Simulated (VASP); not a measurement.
# P (Cmce) in VASP: single point with PBEsol

Aim: the single point of P with PBEsol.

Program: VASP 6.6.1. These are calculated values, not measurements. Logs are shortened: lines on timing, memory, paths and dates and some standing lists are left out, and cuts for length are marked.

**1. The cell of the first run**

The structure is orthorhombic, space group Cmce (No. 64). Conventional cell: a = 3.316 Å, b = 10.484 Å, c = 4.379 Å, α = 90.00°, β = 90.00°, γ = 90.00°. P (site symmetry m) has 3 P at 2.22 to 2.24 Å within 2.9 Å.

**2. Single point, PBEsol**

File INCAR:

```
PREC = Accurate
ENCUT = 500
EDIFF = 1E-6
ISMEAR = 0
SIGMA = 0.01
LREAL = F
LASPH = T
NELM = 120
ALGO = Normal
ISIF = 2
LWAVE = F
LCHARG = F
GGA = PS
NBANDS = 18
GGA_COMPAT = F
```

File KPOINTS:

```
Automatic mesh
0
Gamma
  5 5 4
```

File POSCAR:

```
P
1.0
    1.6582000000     -5.2420000000      0.0000000000
    1.6582000000      5.2420000000      0.0000000000
    0.0000000000      0.0000000000      4.3793000000
P
4
Direct
    0.8983800000      0.1016200000      0.0806800000
    0.6016200000      0.3983800000      0.5806800000
    0.3983800000      0.6016200000      0.4193200000
    0.1016200000      0.8983800000      0.9193200000
```

Potentials or basis: VASP PAW PBE potentials, release 64 (P).

The run is started by

```
$ cat potpaw_PBE.64/P/POTCAR > POTCAR
$ mpirun -np 1 vasp_std > vasp.out
```

OUTCAR:

```text
PREC = Accurate
   ENCUT = 500
   EDIFF = 1E-6
   ISMEAR = 0
   LREAL = F
   LASPH = T
   NELM = 120
   ISIF = 2
   GGA = PS

 ion  position               nearest neighbor table
   1  0.898  0.102  0.081-   3 2.22   3 2.22   4 2.24
   2  0.602  0.398  0.581-   4 2.22   4 2.22   3 2.24
   3  0.398  0.602  0.419-   1 2.22   1 2.22   2 2.24
   4  0.102  0.898  0.919-   2 2.22   2 2.22   1 2.24

  LATTYP: Found a base centered orthorhombic cell.
 ALAT       =     3.3164000000
 B/A-ratio  =     3.1612591967
 C/A-ratio  =     1.3204981305

  Lattice vectors:

 A1 = (   1.6582000000,  -5.2420000000,   0.0000000000)
 A2 = (   1.6582000000,   5.2420000000,   0.0000000000)
 A3 = (   0.0000000000,   0.0000000000,   4.3793000000)

Analysis of symmetry for initial positions (statically):
=====================================================================
 Subroutine PRICEL returns:
 Original cell was already a primitive cell.

 Routine SETGRP: Setting up the symmetry group for a
 base centered orthorhombic supercell.

 Subroutine GETGRP returns: Found  8 space group operations
 (whereof  4 operations were pure point group operations)
 out of a pool of  8 trial point group operations.

The static configuration has the point symmetry C_2h.
 The point group associated with its full space group is D_2h.

Analysis of symmetry for dynamics (positions and initial velocities):
=====================================================================
 Subroutine PRICEL returns:
 Original cell was already a primitive cell.

 Routine SETGRP: Setting up the symmetry group for a
 base centered orthorhombic supercell.

 Subroutine GETGRP returns: Found  8 space group operations
 (whereof  4 operations were pure point group operations)
 out of a pool of  8 trial point group operations.

The dynamic configuration has the point symmetry C_2h.
 The point group associated with its full space group is D_2h.

 Subroutine INISYM returns: Found  8 space group operations
 (whereof  4 operations are pure point group operations),
 and found     1 'primitive' translations

----------------------------------------------------------------------------------------

                                     Primitive cell

  volume of cell :      76.1322

  direct lattice vectors                    reciprocal lattice vectors
     1.658200000 -5.242000000  0.000000000     0.301531781 -0.095383441  0.000000000
     1.658200000  5.242000000  0.000000000     0.301531781  0.095383441  0.000000000
     0.000000000  0.000000000  4.379300000     0.000000000  0.000000000  0.228346996

  length of vectors
     5.498017028  5.498017028  4.379300000     0.316258464  0.316258464  0.228346996

  position of ions in fractional coordinates (direct lattice)
     0.898380000  0.101620000  0.080680000
     0.601620000  0.398380000  0.580680000
     0.398380000  0.601620000  0.419320000
     0.101620000  0.898380000  0.919320000

  ion indices of the primitive-cell ions
   primitive index   ion index
                 1           1
                 2           2
                 3           3
                 4           4

----------------------------------------------------------------------------------------

 KPOINTS: Automatic mesh

Automatic generation of k-mesh.
 Grid dimensions read from file:
 generate k-points for:    5    5    4

 Generating k-lattice:

  Cartesian coordinates                     Fractional coordinates (reciprocal lattice)
     0.060306356 -0.019076688  0.000000000     0.200000000  0.000000000  0.000000000
     0.060306356  0.019076688  0.000000000     0.000000000  0.200000000  0.000000000
     0.000000000  0.000000000  0.057086749     0.000000000  0.000000000  0.250000000

  Length of vectors
     0.063251693  0.063251693  0.057086749

  Shift w.r.t. Gamma in fractional coordinates (k-lattice)
     0.000000000  0.000000000  0.000000000

 Subroutine IBZKPT returns following result:
 ===========================================

 Found     27 irreducible k-points:

 Following reciprocal coordinates:
            Coordinates               Weight
  0.000000  0.000000  0.000000      1.000000
  0.200000  0.000000  0.000000      4.000000
  0.400000  0.000000  0.000000      4.000000
  0.200000  0.200000  0.000000      2.000000
  0.400000  0.200000  0.000000      4.000000
 -0.400000  0.200000  0.000000      4.000000
[... 16 lines left out ...]
  0.400000  0.200000  0.500000      4.000000
 -0.400000  0.200000  0.500000      4.000000
 [... further k-points ...]
   k-points           NKPTS =     27   k-points in BZ     NKDIM =     27   number of bands    NBANDS=     18
   number of dos      NEDOS =    301   number of ions     NIONS =      4
   total plane-waves  NPLWV =  51200
   dimension x,y,z NGX =    40 NGY =   40 NGZ =   32
   dimension x,y,z NGXF=    80 NGYF=   80 NGZF=   64
   ions per type =               4
   NGX,Y,Z   is equivalent  to a cutoff of  12.09, 12.09, 12.15 a.u.
   NGXF,Y,Z  is equivalent  to a cutoff of  24.19, 24.19, 24.30 a.u.
 SYSTEM =  unknown system
   PREC   = accura    normal or accurate (medium, high low for compatibility)
   ISTART =      0    job   : 0-new  1-cont  2-samecut
   ICHARG =      2    charge: 1-file 2-atom 10-const
   ISPIN  =      1    spin polarized calculation?
   LNONCOLLINEAR =      F non collinear calculations
   LSORBIT =      F    spin-orbit coupling
   LASPH  =      T    aspherical Exc in radial PAW
   ENCUT  =  500.0 eV  36.75 Ry    6.06 a.u.  10.02 10.02  7.98*2*pi/ulx,y,z
   NELM   =    120;   NELMIN=  2; NELMDL= -5     # of ELM steps
   EDIFF  = 0.1E-05   stopping-criterion for ELM
   LREAL  =      F    real-space projection
   EDIFFG = 0.1E-04   stopping-criterion for IOM
   NSW    =      0    number of steps for IOM
   IBRION =     -1    ionic relax: 0-MD 1-quasi-New 2-CG
   NFREE  =      0    steps in history (QN), initial steepest desc. (CG)
   ISIF   =      2    stress and relaxation
   ISYM   =      2    0-nonsym 1-usesym 2-fastsym
   POTIM  = 0.5000    time-step for ionic-motion
   TEBEG  =    0.0;   TEEND  =   0.0 temperature during run
   PSTRESS=    0.0 pullay stress
   NELECT =      20.0000    total number of electrons
   NUPDOWN=      -1.0000    fix difference up-down
   EMIN   =  10.00;   EMAX   =-10.00  energy-range for DOS
   EFERMI =   0.00;   METHOD = LEGACY
   ISMEAR =     0;   SIGMA  =   0.01  broadening in eV -4-tet -1-fermi 0-gaus
   EFERMI_NEDOS =   21; number of points for ismear=-14 and -15
   IALGO  =     38    algorithm
   IMIX   =      4    mixing-type and parameters
     AMIX     =   0.40;   BMIX     =  1.00
     AMIX_MAG =   1.60;   BMIX_MAG =  1.00
  volume/ion in A,a.u.               =      19.03       128.44
  Fermi-wavevector in a.u.,A,eV,Ry     =   1.048484  1.981348 14.957149  1.099319
  Thomas-Fermi vector in A             =   2.183408
   LORBIT       =      0    0 simple, 1 ext, 2 COOP (PROOUT), +10 PAW based schemes
   GGA     = PS    functional components
   LHFCALC =     F    Hartree Fock is set to
   AEXX    =    0.0000 exact exchange contribution
   IVDW    =     0    specifies the selected vdW correction
   LEPSILON=     F    determine dielectric tensor
   LRPA    =     F    only Hartree local field effects (RPA)
 non-spin polarized calculation
 Gauss-broadening in eV      SIGMA  =   0.01
  energy-cutoff  :      500.00
  volume of cell :       76.13
 maximum number of plane-waves:      1949
   NGX = 21   NGY = 21   NGZ = 15

 number of electron      20.0000000 magnetization

 Free energy of the ion-electron system (eV)
  ---------------------------------------------------
  ext. energy  EPLUGINS =         0.00000000
  ---------------------------------------------------
  free energy    TOTEN  =       -23.00311897 eV

  energy without entropy =      -23.00311897  energy(sigma->0) =      -23.00311897

 E-fermi :   6.7344     XC(G=0):  -9.9964

 val. band max:        6.6680875240   @ k =  -0.4000   0.4000   0.0000
 cond. band min:       6.8299524434   @ k =   0.4000   0.0000   0.0000
 fundamental gap:      0.1618649194
 Fermi energy:         6.7343885289

 k-point     1 :       0.0000    0.0000    0.0000
  band No.  band energies     occupation
      1      -9.3012      2.00000
      2      -6.2398      2.00000
      3      -2.9954      2.00000
      4      -0.4688      2.00000
      5       1.5544      2.00000
      6       1.9124      2.00000
[... 10 lines left out ...]
     17      13.6871      0.00000
     18      13.9182      0.00000

 k-point     2 :       0.2000    0.0000    0.0000
  band No.  band energies     occupation
      1      -8.8071      2.00000
      2      -5.8064      2.00000
      3      -3.3914      2.00000
      4      -0.0010      2.00000
      5       0.4370      2.00000
      6       1.0301      2.00000
[... 10 lines left out ...]
     17      11.2547      0.00000
     18      13.4392      0.00000

 k-point     3 :       0.4000    0.0000    0.0000
  band No.  band energies     occupation
      1      -7.3732      2.00000
      2      -5.2364      2.00000
      3      -4.4993      2.00000
      4      -2.3322      2.00000
      5       0.8812      2.00000
      6       1.0871      2.00000
[... 10 lines left out ...]
     17      13.1713      0.00000
     18      13.2271      0.00000

 k-point     4 :       0.2000    0.2000    0.0000
  band No.  band energies     occupation
      1      -7.4403      2.00000
      2      -5.1783      2.00000
      3      -4.3045      2.00000
      4      -2.4991      2.00000
      5       0.8809      2.00000
      6       0.8897      2.00000
[... 10 lines left out ...]
     17      12.6911      0.00000
     18      14.5170      0.00000

 k-point     5 :       0.4000    0.2000    0.0000
  band No.  band energies     occupation
      1      -7.2498      2.00000
      2      -5.3218      2.00000
      3      -4.8100      2.00000
      4      -2.0484      2.00000
      5       0.8554      2.00000
      6       1.4446      2.00000
[... 10 lines left out ...]
     17      13.0658      0.00000
     18      13.4477      0.00000

 k-point     6 :      -0.4000    0.2000    0.0000
  band No.  band energies     occupation
      1      -8.6832      2.00000
      2      -6.1282      2.00000
      3      -3.3794      2.00000
      4       0.4395      2.00000
      5       0.4589      2.00000
      6       1.0411      2.00000
[... 10 lines left out ...]
     17      11.5298      0.00000
     18      12.1653      0.00000

 k-point     7 :      -0.2000    0.2000    0.0000
  band No.  band energies     occupation
      1      -9.2278      2.00000
      2      -6.4411      2.00000
      3      -2.9511      2.00000
      4      -0.2195      2.00000
      5       1.5368      2.00000
      6       1.5847      2.00000
[... 10 lines left out ...]
     17      12.8172      0.00000
     18      13.7232      0.00000

 k-point     8 :       0.4000    0.4000    0.0000
  band No.  band energies     occupation
      1      -8.5941      2.00000
      2      -6.3288      2.00000
      3      -3.3722      2.00000
      4       0.5504      2.00000
      5       0.9272      2.00000
      6       0.9736      2.00000
[... 10 lines left out ...]
     17      12.0125      0.00000
     18      12.9320      0.00000
[... 229 lines left out ...]
     17      12.9353      0.00000
     18      12.9353      0.00000

 k-point    20 :       0.2000    0.0000    0.5000
  band No.  band energies     occupation
      1      -7.5000      2.00000
      2      -7.5000      2.00000
      3      -2.2285      2.00000
      4      -2.2285      2.00000
      5       1.0496      2.00000
      6       1.0496      2.00000
[... 10 lines left out ...]
     17      13.6955      0.00000
     18      13.6955      0.00000

 k-point    21 :       0.4000    0.0000    0.5000
  band No.  band energies     occupation
      1      -6.2949      2.00000
      2      -6.2949      2.00000
      3      -3.3392      2.00000
      4      -3.3392      2.00000
      5       0.2854      2.00000
      6       0.2854      2.00000
[... 10 lines left out ...]
     17      12.8686      0.00000
     18      12.8686      0.00000

 k-point    22 :       0.2000    0.2000    0.5000
  band No.  band energies     occupation
      1      -6.3245      2.00000
      2      -6.3245      2.00000
      3      -3.2792      2.00000
      4      -3.2792      2.00000
      5       0.5978      2.00000
      6       0.5978      2.00000
[... 10 lines left out ...]
     17      13.0984      0.00000
     18      13.0984      0.00000

 k-point    23 :       0.4000    0.2000    0.5000
  band No.  band energies     occupation
      1      -6.2448      2.00000
      2      -6.2448      2.00000
      3      -3.4351      2.00000
      4      -3.4351      2.00000
      5      -0.0940      2.00000
      6      -0.0940      2.00000
[... 10 lines left out ...]
     17      13.0601      0.00000
     18      13.0601      0.00000

 k-point    24 :      -0.4000    0.2000    0.5000
  band No.  band energies     occupation
      1      -7.4388      2.00000
      2      -7.4388      2.00000
      3      -2.6242      2.00000
      4      -2.6242      2.00000
      5       0.8813      2.00000
      6       0.8813      2.00000
[... 10 lines left out ...]
     17      12.5384      0.00000
     18      12.5384      0.00000

 [... further k-points ...]

------------------------ aborting loop because EDIFF is reached ----------------------------------------

  FORCE on cell =-STRESS in cart. coord.  units (eV):
  Direction    XX          YY          ZZ          XY          YZ          ZX
  --------------------------------------------------------------------------------------
  -------------------------------------------------------------------------------------
  Total       -0.1478877     -0.2500754     -0.6854469      0.0000000      0.0000000      0.0000000
  in kB       -3.1122460     -5.2627517    -14.4249987      0.0000000      0.0000000      0.0000000
  external PRESSURE =      -7.5999988 kB  Pullay stress =       0.0000000 kB

 VOLUME and BASIS-vectors are now :
 -----------------------------------------------------------------------------
  energy-cutoff  :      500.00
  volume of cell :       76.13
      direct lattice vectors                 reciprocal lattice vectors
     1.658200000 -5.242000000  0.000000000     0.301531781 -0.095383441  0.000000000
     1.658200000  5.242000000  0.000000000     0.301531781  0.095383441  0.000000000
     0.000000000  0.000000000  4.379300000     0.000000000  0.000000000  0.228346996

 POSITION                                       TOTAL-FORCE (eV/Angst)
 -----------------------------------------------------------------------------------
      1.65820     -4.17662      0.35332         0.000000      0.019872     -0.059931
      1.65820     -1.06538      2.54297         0.000000     -0.019872     -0.059931
      1.65820      1.06538      1.83633         0.000000      0.019872      0.059931
      1.65820      4.17662      4.02598         0.000000     -0.019872      0.059931
 -----------------------------------------------------------------------------------
    total drift:                               -0.000000     -0.000000     -0.000000

  FREE ENERGIE OF THE ION-ELECTRON SYSTEM (eV)
  ---------------------------------------------------
  free  energy   TOTEN  =       -23.0031189660 eV

  energy  without entropy=      -23.0031189660  energy(sigma->0) =      -23.00311897
```

Run time: 66 s. Hardware: 1 thread of Intel Xeon 8259CL, shared host; peak memory 0.21 GiB.

What came out:

```yaml
Free_energy: -23.0031 eV
Pressure: -0.8 GPa
Largest_force: 0.063 eV/Å
Band_gap_on_the_k_mesh: 0.16 eV
```

Forces on the atoms (eV/Å):
```
P    0.000  0.020 -0.060
P    0.000 -0.020 -0.060
P    0.000  0.020  0.060
P    0.000 -0.020  0.060
```

Levels at points of the mesh, in eV from the valence-band top:
| k point | band 8 | band 9 | band 10 | band 11 | band 12 | band 13 |
| --- | --- | --- | --- | --- | --- | --- |
| (0.00, 0.00, 0.00) | -2.99 | -2.66 | -1.50 | 0.58 | 0.93 | 1.73 |
| (0.00, 0.00, 0.50) | -3.28 | -1.43 | -1.43 | 1.28 | 1.28 | 2.43 |

Caveat: the PAW data sets were made with another functional, which shifts forces and pressure a little. A k mesh can miss the band edges.
